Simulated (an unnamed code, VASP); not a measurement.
# AlRu: VASP beside the unnamed code

Contents of INCAR:

```
PREC = Accurate ; ENCUT = 520
EDIFF = 1E-7 ; ISMEAR = -1
SIGMA = 0.08 ; LREAL = F
LASPH = T ; NELM = 100
ALGO = Normal ; ISIF = 2
LWAVE = F ; LCHARG = F
GGA = PE ; NBANDS = 16
```

Contents of KPOINTS:

```
regular mesh
0
Gamma
  7 7 7
```

File POSCAR:

```
AlRu
1.0
    2.9916000000      0.0000000000      0.0000000000
    0.0000000000      2.9916000000      0.0000000000
    0.0000000000      0.0000000000      2.9916000000
Al Ru
1 1
Direct
    0.0000000000      0.0000000000      0.0000000000
    0.5000000000      0.5000000000      0.5000000000
```

Input for the unnamed code:

```yaml
crystal:
  lattice:
    - [2.9916, 0.0, 0.0]
    - [0.0, 2.9916, 0.0]
    - [0.0, 0.0, 2.9916]
  atoms:
    - { symbol: Al, position: [0.0, 0.0, 0.0] }
    - { symbol: Ru, position: [0.5, 0.5, 0.5] }
kpoints:
  mp_grid: { grid: [7, 7, 7] }
scf:
  occupations: { method: fermi_dirac, width: 0.08 }
hamiltonian:
  xc: pbe
  pseudopotentials: { kind: all_electron, lapw: { basis_error: 0.0005 } }
output:
  forces: true
  stress: true
  eigenvalues: true
```

Alike in both runs: task single point; functional PBE; k mesh 7 × 7 × 7; occupations fermi-dirac, width 0.08 eV; no spin polarisation.

```csv
,VASP,unnamed code
version,VASP 6.6.1,unnamed code
potentials or method,"VASP PAW PBE potentials, release 64 (Al, Ru_pv), cutoff 520 eV","all-electron LAPW, scalar-relativistic"
```

|  | VASP | unnamed code | unnamed code less VASP |
| --- | --- | --- | --- |
| pressure (GPa) | 2.6 | 2.6 | -0.02 |

The unnamed code ran all-electron here, and VASP with PAW potentials.
